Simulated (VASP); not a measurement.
HgTe: single point with PBEsol

The system is HgTe.

```
Hg Te
1.0
     0.00000    3.24665    3.21450
     3.24665    0.00000    3.21450
     3.24665    3.24665    0.00000
Hg Te
1 1
Direct
  0.00000 0.00000 0.00000
  0.25000 0.25000 0.25000
```

- Program: VASP 6.6.1
- Task: single point
- Functional: PBEsol
- Potentials or basis: VASP PAW PBE potentials, release 64 (Hg, Te)
- Cutoff: 500 eV
- k mesh: 6 × 6 × 6
- Occupations: gaussian, width 0.05 eV
- Spin: no spin polarisation

- Pressure: 1.0 GPa
- Band gap on the k mesh: 0.03 eV

Stress tensor (GPa, compression positive):
```
0.91 0.00 0.00
0.00 0.91 0.00
0.00 0.00 1.04
```

Levels at points of the mesh, in eV from the valence-band top:
```
           k point  band 6  band 7  band 8  band 9  band 10  band 11  band 12  band 13
(0.00, 0.00, 0.00)   -6.78   -0.81    0.00    0.00     0.03     4.19     4.20     4.20
(0.50, 0.00, 0.00)   -6.49   -5.50   -1.00   -0.96     0.64     4.96     5.02     6.74
(0.50, 0.50, 0.00)   -6.33   -5.41   -2.30   -2.30     1.80     2.37     8.14     8.81
(0.50, 0.00, 0.50)   -6.35   -5.46   -2.27   -2.24     1.88     2.41     8.08     8.78
```

Wall time 21 s on 1 thread of Intel(R) Xeon(R) Processor (Emerald Rapids) (shared host), peak memory 0.21 GiB.

Caveat: the PAW data sets were made with another functional, which shifts forces and pressure a little; spin-orbit coupling is left out, which moves the levels of the heavy elements.
